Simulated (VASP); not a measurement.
# SrB3Pd2 (P-3m1) in VASP: single point with PBE

Aim: the single point of SrB3Pd2 with PBE.

All numbers are computed with VASP 6.6.1; they aren't measurements. Logs are shortened: lines on timing, memory, paths and dates and some standing lists are left out, and cuts for length are marked.

## (1) The cell of the first run

Symmetry: P-3m1, No. 164, trigonal system. Conventional cell: a = 3.744 Å, b = 3.744 Å, c = 6.966 Å, α = 90.00°, β = 90.00°, γ = 120.00°. Sr (site symmetry -3m) has 8 B at 3.00 to 3.48 Å and 6 Pd at 3.31 Å and 6 Sr at 3.74 Å within 4.0 Å. B (site symmetry -3m) has 6 Pd at 2.37 Å and 6 B at 2.57 Å within 3.1 Å. B (site symmetry 3m) has 4 Pd at 2.20 to 2.38 Å and 3 B at 2.57 Å and 3 Sr at 3.00 Å within 3.1 Å. Within 3.0 Å of Pd (site symmetry 3m) lie 7 B at 2.20 to 2.38 Å and 3 Pd at 2.92 Å.

The cell was generated, and may not be a known phase.

## (2) Single point, PBE

INCAR reads:

```
SYSTEM = SrB3Pd2
PREC = Accurate
ENCUT = 500
EDIFF = 1E-6
ISMEAR = 0
SIGMA = 0.2
LREAL = .FALSE.
LASPH = .TRUE.
NELM = 120
ALGO = Normal
ISIF = 2
LWAVE = .FALSE.
LCHARG = .FALSE.
GGA = PE
NBANDS = 28
GGA_COMPAT = .FALSE.
```

KPOINTS reads:

```
Automatic mesh
0
G
  5 5 3
  0 0 0
```

POSCAR reads:

```
SrB3Pd2
1.0
    3.7439070022      0.0000000000      0.0000000000
   -1.8719535011      3.2423185733      0.0000000000
    0.0000000000      0.0000000000      6.9661380183
Sr B Pd
1 3 2
Direct
    0.0000000000      0.0000000000      0.5000000000
    0.0000000000      0.0000000000      0.0000000000
    0.3333333333      0.6666666667     -0.2005466120
    0.6666666667      0.3333333333      1.2005466120
    0.3333333333      0.6666666667      0.1406914157
    0.6666666667      0.3333333333      0.8593085843
```

Potentials or basis: VASP PAW PBE potentials, release 64 (Sr_sv, B, Pd).

The run is started by

```sh
> cat potpaw_PBE.64/Sr_sv/POTCAR potpaw_PBE.64/B/POTCAR potpaw_PBE.64/Pd/POTCAR > POTCAR
> mpirun -np 1 vasp_std > vasp.out
```

OUTCAR:

```text
SYSTEM = SrB3Pd2
   PREC = Accurate
   ENCUT = 500
   EDIFF = 1E-6
   ISMEAR = 0
   LREAL = .FALSE.
   LASPH = .TRUE.
   NELM = 120
   ISIF = 2
   GGA = PE

 ion  position               nearest neighbor table
   1  0.000  0.000  0.500-   3 3.00   4 3.00   3 3.00   4 3.00   4 3.00   3 3.00   5 3.31   6 3.31
                             6 3.31   5 3.31   6 3.31   5 3.31   2 3.48   2 3.48
   2  0.000  0.000  0.000-   5 2.37   6 2.37   5 2.37   6 2.37   6 2.37   5 2.37   1 3.48   1 3.48

   3  0.333  0.667  0.799-   6 2.20   6 2.20   6 2.20   5 2.38   1 3.00   1 3.00   1 3.00
   4  0.667  0.333  0.201-   5 2.20   5 2.20   5 2.20   6 2.38   1 3.00   1 3.00   1 3.00
   5  0.333  0.667  0.141-   4 2.20   4 2.20   4 2.20   2 2.37   2 2.37   2 2.37   3 2.38   6 2.92
                             6 2.92   6 2.92   1 3.31   1 3.31   1 3.31
   6  0.667  0.333  0.859-   3 2.20   3 2.20   3 2.20   2 2.37   2 2.37   2 2.37   4 2.38   5 2.92
                             5 2.92   5 2.92   1 3.31   1 3.31   1 3.31

  LATTYP: Found a hexagonal cell.
 ALAT       =     3.7439070022
 C/A-ratio  =     1.8606600042

  Lattice vectors:

 A1 = (   3.7439070022,   0.0000000000,   0.0000000000)
 A2 = (  -1.8719535011,   3.2423185733,   0.0000000000)
 A3 = (   0.0000000000,   0.0000000000,   6.9661380183)

Analysis of symmetry for initial positions (statically):
=====================================================================
 Subroutine PRICEL returns:
 Original cell was already a primitive cell.

 Routine SETGRP: Setting up the symmetry group for a
 hexagonal supercell.

 Subroutine GETGRP returns: Found 12 space group operations
 (whereof 12 operations were pure point group operations)
 out of a pool of 24 trial point group operations.

The static configuration has the point symmetry D_3d.

Analysis of symmetry for dynamics (positions and initial velocities):
=====================================================================
 Subroutine PRICEL returns:
 Original cell was already a primitive cell.

 Routine SETGRP: Setting up the symmetry group for a
 hexagonal supercell.

 Subroutine GETGRP returns: Found 12 space group operations
 (whereof 12 operations were pure point group operations)
 out of a pool of 24 trial point group operations.

The dynamic configuration has the point symmetry D_3d.

 Subroutine INISYM returns: Found 12 space group operations
 (whereof 12 operations are pure point group operations),
 and found     1 'primitive' translations

----------------------------------------------------------------------------------------

                                     Primitive cell

  volume of cell :      84.5615

  direct lattice vectors                    reciprocal lattice vectors
     3.743907002  0.000000000  0.000000000     0.267100652  0.154210633  0.000000000
    -1.871953501  3.242318573  0.000000000     0.000000000  0.308421266  0.000000000
     0.000000000  0.000000000  6.966138018     0.000000000  0.000000000  0.143551563

  length of vectors
     3.743907002  3.743907002  6.966138018     0.308421266  0.308421266  0.143551563

  position of ions in fractional coordinates (direct lattice)
     0.000000000  0.000000000  0.500000000
     0.000000000  0.000000000  0.000000000
     0.333333333  0.666666667  0.799453388
     0.666666667  0.333333333  0.200546612
     0.333333333  0.666666667  0.140691416
     0.666666667  0.333333333  0.859308584

  ion indices of the primitive-cell ions
   primitive index   ion index
                 1           1
                 2           2
                 3           3
                 4           4
                 5           5
                 6           6

----------------------------------------------------------------------------------------

 KPOINTS: Automatic mesh

Automatic generation of k-mesh.
 Grid dimensions read from file:
 generate k-points for:    5    5    3

 Generating k-lattice:

  Cartesian coordinates                     Fractional coordinates (reciprocal lattice)
     0.053420130  0.030842127  0.000000000     0.200000000 -0.000000000  0.000000000
     0.000000000  0.061684253  0.000000000     0.000000000  0.200000000  0.000000000
     0.000000000  0.000000000  0.047850521     0.000000000  0.000000000  0.333333333

  Length of vectors
     0.061684253  0.061684253  0.047850521

  Shift w.r.t. Gamma in fractional coordinates (k-lattice)
     0.000000000  0.000000000  0.000000000

 Subroutine IBZKPT returns following result:
 ===========================================

 Found     12 irreducible k-points:

 Following reciprocal coordinates:
            Coordinates               Weight
  0.000000  0.000000  0.000000      1.000000
  0.200000 -0.000000  0.000000      6.000000
  0.400000 -0.000000  0.000000      6.000000
  0.200000  0.200000  0.000000      6.000000
  0.400000  0.200000  0.000000      6.000000
  0.000000  0.000000  0.333333      2.000000
  0.200000 -0.000000  0.333333      6.000000
  0.000000  0.200000  0.333333      6.000000
  0.400000 -0.000000  0.333333      6.000000
  0.000000  0.400000  0.333333      6.000000
  0.200000  0.200000  0.333333     12.000000
  0.400000  0.200000  0.333333     12.000000
   k-points           NKPTS =     12   k-points in BZ     NKDIM =     12   number of bands    NBANDS=     28
   number of dos      NEDOS =    301   number of ions     NIONS =      6
   total plane-waves  NPLWV =  42336
   dimension x,y,z NGX =    28 NGY =   28 NGZ =   54
   dimension x,y,z NGXF=    56 NGYF=   56 NGZF=  108
   ions per type =               1   3   2
   NGX,Y,Z   is equivalent  to a cutoff of  12.43, 12.43, 12.89 a.u.
   NGXF,Y,Z  is equivalent  to a cutoff of  24.87, 24.87, 25.77 a.u.
 SYSTEM =  SrB3Pd2
   PREC   = accura    normal or accurate (medium, high low for compatibility)
   ISTART =      0    job   : 0-new  1-cont  2-samecut
   ICHARG =      2    charge: 1-file 2-atom 10-const
   ISPIN  =      1    spin polarized calculation?
   LNONCOLLINEAR =      F non collinear calculations
   LSORBIT =      F    spin-orbit coupling
   LASPH  =      T    aspherical Exc in radial PAW
   ENCUT  =  500.0 eV  36.75 Ry    6.06 a.u.   6.83  6.83 12.70*2*pi/ulx,y,z
   NELM   =    120;   NELMIN=  2; NELMDL= -5     # of ELM steps
   EDIFF  = 0.1E-05   stopping-criterion for ELM
   LREAL  =      F    real-space projection
   EDIFFG = 0.1E-04   stopping-criterion for IOM
   NSW    =      0    number of steps for IOM
   IBRION =     -1    ionic relax: 0-MD 1-quasi-New 2-CG
   NFREE  =      0    steps in history (QN), initial steepest desc. (CG)
   ISIF   =      2    stress and relaxation
   ISYM   =      2    0-nonsym 1-usesym 2-fastsym
   POTIM  = 0.5000    time-step for ionic-motion
   TEBEG  =    0.0;   TEEND  =   0.0 temperature during run
   PSTRESS=    0.0 pullay stress
   NELECT =      39.0000    total number of electrons
   NUPDOWN=      -1.0000    fix difference up-down
   EMIN   =  10.00;   EMAX   =-10.00  energy-range for DOS
   EFERMI =   0.00;   METHOD = LEGACY
   ISMEAR =     0;   SIGMA  =   0.20  broadening in eV -4-tet -1-fermi 0-gaus
   EFERMI_NEDOS =   21; number of points for ismear=-14 and -15
   IALGO  =     38    algorithm
   IMIX   =      4    mixing-type and parameters
     AMIX     =   0.40;   BMIX     =  1.00
     AMIX_MAG =   1.60;   BMIX_MAG =  1.00
  volume/ion in A,a.u.               =      14.09        95.11
  Fermi-wavevector in a.u.,A,eV,Ry     =   1.264849  2.390218 21.767194  1.599844
  Thomas-Fermi vector in A             =   2.398133
   LORBIT       =      0    0 simple, 1 ext, 2 COOP (PROOUT), +10 PAW based schemes
   GGA     = PE    functional components
   LHFCALC =     F    Hartree Fock is set to
   AEXX    =    0.0000 exact exchange contribution
   IVDW    =     0    specifies the selected vdW correction
   LEPSILON=     F    determine dielectric tensor
   LRPA    =     F    only Hartree local field effects (RPA)
 non-spin polarized calculation
 Gauss-broadening in eV      SIGMA  =   0.20
  energy-cutoff  :      500.00
  volume of cell :       84.56
 maximum number of plane-waves:      2161
 NGX is ok and might be reduce to    28

 number of electron      38.9999998 magnetization

 Free energy of the ion-electron system (eV)
  ---------------------------------------------------
  ext. energy  EPLUGINS =         0.00000000
  ---------------------------------------------------
  free energy    TOTEN  =       -30.33440729 eV

  energy without entropy =      -30.25685991  energy(sigma->0) =      -30.29563360

 E-fermi :   6.8129     XC(G=0): -11.3044

 val. band max:        6.7958898545   @ k =   0.4000   0.2000   0.0000
 cond. band min:       6.9433286341   @ k =   0.2000   0.2000   0.3333
 fundamental gap:      0.1474387796
 Fermi energy:         6.8129061666

 k-point     1 :       0.0000    0.0000    0.0000
  band No.  band energies     occupation
      1     -28.0346      2.00000
      2     -10.1742      2.00000
      3      -9.8935      2.00000
      4      -9.8935      2.00000
      5      -4.7202      2.00000
      6      -1.9814      2.00000
[... 20 lines left out ...]
     27      11.3817      0.00000
     28      11.8594      0.00000

 k-point     2 :       0.2000   -0.0000    0.0000
  band No.  band energies     occupation
      1     -28.0150      2.00000
      2     -10.1259      2.00000
      3     -10.1125      2.00000
      4      -9.9404      2.00000
      5      -4.1777      2.00000
      6      -1.6223      2.00000
[... 20 lines left out ...]
     27      11.3523      0.00000
     28      11.9712      0.00000

 k-point     3 :       0.4000   -0.0000    0.0000
  band No.  band energies     occupation
      1     -27.9831      2.00000
      2     -10.4431      2.00000
      3     -10.0449      2.00000
      4     -10.0150      2.00000
      5      -2.7752      2.00000
      6      -1.3494      2.00000
[... 20 lines left out ...]
     27      12.6045      0.00000
     28      12.7838      0.00000

 k-point     4 :       0.2000    0.2000    0.0000
  band No.  band energies     occupation
      1     -27.9892      2.00000
      2     -10.3274      2.00000
      3     -10.0647      2.00000
      4     -10.0563      2.00000
      5      -3.1942      2.00000
      6      -1.1497      2.00000
[... 20 lines left out ...]
     27      11.7700      0.00000
     28      12.4789      0.00000

 k-point     5 :       0.4000    0.2000    0.0000
  band No.  band energies     occupation
      1     -27.9732      2.00000
      2     -10.4248      2.00000
      3     -10.1645      2.00000
      4     -10.0200      2.00000
      5      -1.8492      2.00000
      6      -1.6176      2.00000
[... 20 lines left out ...]
     27      12.1296      0.00000
     28      12.6571      0.00000

 k-point     6 :       0.0000    0.0000    0.3333
  band No.  band energies     occupation
      1     -28.0346      2.00000
      2     -10.1842      2.00000
      3      -9.8935      2.00000
      4      -9.8935      2.00000
      5      -4.5865      2.00000
      6      -2.1855      2.00000
[... 20 lines left out ...]
     27      10.7342      0.00000
     28      11.8863      0.00000

 k-point     7 :       0.2000   -0.0000    0.3333
  band No.  band energies     occupation
      1     -28.0150      2.00000
      2     -10.1321      2.00000
      3     -10.1117      2.00000
      4      -9.9405      2.00000
      5      -4.0799      2.00000
      6      -1.7663      2.00000
[... 20 lines left out ...]
     27      11.6602      0.00000
     28      11.7000      0.00000

 k-point     8 :       0.0000    0.2000    0.3333
  band No.  band energies     occupation
      1     -28.0150      2.00000
      2     -10.1318      2.00000
      3     -10.1123      2.00000
      4      -9.9405      2.00000
      5      -4.0789      2.00000
      6      -1.7515      2.00000
[... 20 lines left out ...]
     27      11.3675      0.00000
     28      11.9762      0.00000

 k-point     9 :       0.4000   -0.0000    0.3333
  band No.  band energies     occupation
      1     -27.9831      2.00000
      2     -10.4421      2.00000
      3     -10.0462      2.00000
      4     -10.0150      2.00000
      5      -2.7540      2.00000
      6      -1.3343      2.00000
[... 20 lines left out ...]
     27      12.1967      0.00000
     28      12.2513      0.00000

 k-point    10 :       0.0000    0.4000    0.3333
  band No.  band energies     occupation
      1     -27.9831      2.00000
      2     -10.4422      2.00000
      3     -10.0466      2.00000
      4     -10.0150      2.00000
      5      -2.7451      2.00000
      6      -1.3858      2.00000
[... 20 lines left out ...]
     27      11.9000      0.00000
     28      12.4772      0.00000

 k-point    11 :       0.2000    0.2000    0.3333
  band No.  band energies     occupation
      1     -27.9892      2.00000
      2     -10.3265      2.00000
      3     -10.0658      2.00000
      4     -10.0577      2.00000
      5      -3.1457      2.00000
      6      -1.1714      2.00000
[... 20 lines left out ...]
     27      11.8722      0.00000
     28      12.2611      0.00000

 k-point    12 :       0.4000    0.2000    0.3333
  band No.  band energies     occupation
      1     -27.9732      2.00000
      2     -10.4241      2.00000
      3     -10.1645      2.00000
      4     -10.0207      2.00000
      5      -1.8107      2.00000
      6      -1.6715      2.00000
[... 20 lines left out ...]
     27      12.3501      0.00000
     28      12.6293      0.00000

------------------------ aborting loop because EDIFF is reached ----------------------------------------

  FORCE on cell =-STRESS in cart. coord.  units (eV):
  Direction    XX          YY          ZZ          XY          YZ          ZX
  --------------------------------------------------------------------------------------
  -------------------------------------------------------------------------------------
  Total        0.0469072      0.0469072      0.0235090      0.0000000      0.0000000      0.0000000
  in kB        0.8887453      0.8887453      0.4454222      0.0000000      0.0000000      0.0000000
  external PRESSURE =       0.7409709 kB  Pullay stress =       0.0000000 kB

 VOLUME and BASIS-vectors are now :
 -----------------------------------------------------------------------------
  energy-cutoff  :      500.00
  volume of cell :       84.56
      direct lattice vectors                 reciprocal lattice vectors
     3.743907002  0.000000000  0.000000000     0.267100652  0.154210633  0.000000000
    -1.871953501  3.242318573  0.000000000     0.000000000  0.308421266  0.000000000
     0.000000000  0.000000000  6.966138018     0.000000000  0.000000000  0.143551563

 POSITION                                       TOTAL-FORCE (eV/Angst)
 -----------------------------------------------------------------------------------
      0.00000      0.00000      3.48307         0.000000      0.000000      0.000000
      0.00000      0.00000      0.00000         0.000000      0.000000      0.000000
     -0.00000      2.16155      5.56910         0.000000      0.000000      0.014106
      1.87195      1.08077      1.39704        -0.000000     -0.000000     -0.014106
     -0.00000      2.16155      0.98008        -0.000000      0.000000      0.068500
      1.87195      1.08077      5.98606         0.000000     -0.000000     -0.068500
 -----------------------------------------------------------------------------------
    total drift:                                0.000000     -0.000000      0.000000

  FREE ENERGIE OF THE ION-ELECTRON SYSTEM (eV)
  ---------------------------------------------------
  free  energy   TOTEN  =       -30.3344072906 eV

  energy  without entropy=      -30.2568599076  energy(sigma->0) =      -30.29563360
```

It took 32 s on 1 thread of Intel Xeon 8481C, shared host; peak memory 0.2 GiB.

Results:

| Property | Result |
| --- | --- |
| Free energy | -30.3344 eV |
| Pressure | 0.1 GPa |
| Largest force | 0.069 eV/Å |
| Band gap on the k mesh | zero (an odd number of electrons rules out a gap without spin polarisation) |

Forces in eV/Å, atoms in the order of the input:
```
Sr   0.000  0.000  0.000
B    0.000  0.000  0.000
B    0.000  0.000  0.014
B    0.000  0.000 -0.014
Pd   0.000  0.000  0.069
Pd   0.000  0.000 -0.069
```

Levels at points of the mesh, in eV from the Fermi level:
| k point | band 16 | band 17 | band 18 | band 19 | band 20 | band 21 | band 22 | band 23 | band 24 | band 25 |
| --- | --- | --- | --- | --- | --- | --- | --- | --- | --- | --- |
| (0.00, 0.00, 0.00) | -2.84 | -2.84 | 0.37 | 1.54 | 2.23 | 2.23 | 2.38 | 2.40 | 2.40 | 3.60 |

Caveat: the k points lie up to 0.39 Å⁻¹ apart, too coarse for converged energies and pressures of a metal; an odd number of electrons without spin polarisation forces a metal; a magnetic or distorted state may lie lower.

The gap in the log of VASP goes by the Fermi energy; the results here count the filled bands.